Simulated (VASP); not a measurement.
# La2O3: single point with PBE

The system is La2O3.

```
La O
1.0
     3.94059    0.00000    0.00000
    -1.97030    3.41265    0.00000
     0.00000    0.00000    6.18763
La O
2 3
Direct
  0.33333 0.66667 0.24737
  0.66667 0.33333 0.75263
  0.00000 0.00000 0.00000
  0.33333 0.66667 0.64531
  0.66667 0.33333 0.35469
```

```json
{"Program": "VASP 6.6.1", "Task": "single point", "Functional": "PBE", "Potentials or basis": "VASP PAW PBE potentials, release 64 (La, O)", "Cutoff": "600 eV", "k mesh": "9 × 9 × 4", "Occupations": "gaussian, width 0.02 eV", "Spin": "no spin polarisation"}
```

| Quantity | Value |
| --- | --- |
| Pressure | -0.4 GPa |
| Largest force | 0.016 eV/Å |
| Band gap on the k mesh | 3.88 eV (least direct gap 3.98 eV) |

Forces in eV/Å, atoms in the order of the input:
```
La   0.000  0.000  0.016
La   0.000  0.000 -0.016
O    0.000  0.000  0.000
O    0.000  0.000  0.005
O    0.000  0.000 -0.005
```

Stress tensor (GPa, compression positive):
```
-0.44  0.00  0.00
 0.00 -0.44  0.00
 0.00  0.00 -0.37
```

Levels at points of the mesh, in eV from the valence-band top:
```tsv
k point	band 16	band 17	band 18	band 19	band 20	band 21	band 22	band 23	band 24	band 25
(0.00, 0.00, 0.00)	-2.06	-1.60	-0.33	-0.33	-0.07	4.27	4.63	4.63	5.08	5.31
(0.00, 0.00, 0.50)	-1.85	-0.96	-0.74	-0.25	-0.25	4.66	4.74	4.74	4.89	5.33
```

Run time: 2.5 min on 1 thread of Intel(R) Xeon(R) Processor (Emerald Rapids), with other jobs on the host, peak memory 0.3 GiB.

Caveat: spin-orbit coupling is left out, which moves the levels of the heavy elements. A k mesh can miss the band edges.
